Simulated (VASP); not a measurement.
ZnCd3Te4, 8 atoms in the cell. The structure is tetragonal, space group P-4m2 (No. 115). The conventional cell has a = 4.686 Å, b = 4.686 Å, c = 13.319 Å, α = 90.00°, β = 90.00°, γ = 90.00°. Within 3.7 Å of Zn (site symmetry -4m2) lie 4 Te at 2.77 Å. Within 3.8 Å of Cd (site symmetry 2mm) lie 4 Te at 2.91 Å. Cd (site symmetry -4m2) has 4 Te at 2.91 Å within 3.8 Å. Within 3.8 Å of Te (site symmetry 2mm) lie 4 Cd at 2.91 Å. Within 3.7 Å of Te (site symmetry 2mm) lie 2 Zn at 2.77 Å and 2 Cd at 2.91 Å. 

- Program: VASP 6.6.1
- Task: single point
- Functional: PBE
- Potentials or basis: VASP PAW PBE potentials, release 64 (Zn, Cd, Te)
- Cutoff: 520 eV
- k mesh: 6 × 6 × 2
- Occupations: gaussian, width 0.02 eV
- Spin: no spin polarisation
- Dipole correction: no
- Further INCAR settings: ALGO = Normal; EDIFF = 1e-07; NBANDS = 46

Potentials or basis: VASP PAW PBE potentials, release 64 (Zn, Cd, Te).

Launch:

```sh
$ cat potpaw_PBE.64/Zn/POTCAR potpaw_PBE.64/Cd/POTCAR potpaw_PBE.64/Te/POTCAR > POTCAR
$ mpirun -np 1 vasp_std > vasp.out
```

Hardware: 1 thread of Intel Xeon 8481C, on a shared host.

Q: How long does it take, and how much memory?

A: Wall time 5.4 min on 1 thread of Intel Xeon 8481C, with other jobs on the host, peak memory 0.51 GiB. Counts: scf iterations 17, k points 20.
